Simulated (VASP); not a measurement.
NbSe2I, 4 atoms in the cell. Symmetry: P4/mmm, No. 123, tetragonal system. The conventional cell has a = 4.346 Å, b = 4.346 Å, c = 5.946 Å, α = 90.00°, β = 90.00°, γ = 90.00°. Nb (site symmetry 4/mmm) has 6 Se at 2.97 to 3.07 Å within 3.9 Å. Within 3.9 Å of Se (site symmetry 4/mmm) lie 2 Nb at 2.97 Å and 4 I at 3.07 Å. Within 3.9 Å of Se (site symmetry 4/mmm) lie 2 I at 2.97 Å and 4 Nb at 3.07 Å. Within 3.9 Å of I (site symmetry 4/mmm) lie 6 Se at 2.97 to 3.07 Å. The cell was generated, and may not be a known phase.

* Program: VASP 6.6.1
* Task: relaxation of cell and atoms
* Functional: PBE
* Potentials or basis: VASP PAW PBE potentials, release 64 (Nb_sv, Se, I)
* Cutoff: 500 eV
* k mesh: 3 × 3 × 3
* Occupations: gaussian, width 0.15 eV
* Spin: no spin polarisation
* Dipole correction: no
* Further INCAR settings: ALGO = Normal; EDIFF = 1e-07; IBRION = 2; EDIFFG = -0.08; NSW = 36; ISIF = 3

Potentials or basis: VASP PAW PBE potentials, release 64 (Nb_sv, Se, I).

The run is started by

```bash
$ cat potpaw_PBE.64/Nb_sv/POTCAR potpaw_PBE.64/Se/POTCAR potpaw_PBE.64/I/POTCAR > POTCAR
$ mpirun -np 1 vasp_std > vasp.out
```

Hardware: 1 thread of Intel Xeon 8481C, on a shared host.

Estimate the wall time of this run.

Wall time 2.7 min on 1 thread of Intel Xeon 8481C, with other jobs on the host, peak memory 0.23 GiB. Counts: scf iterations 69, k points 6, ion steps 6.
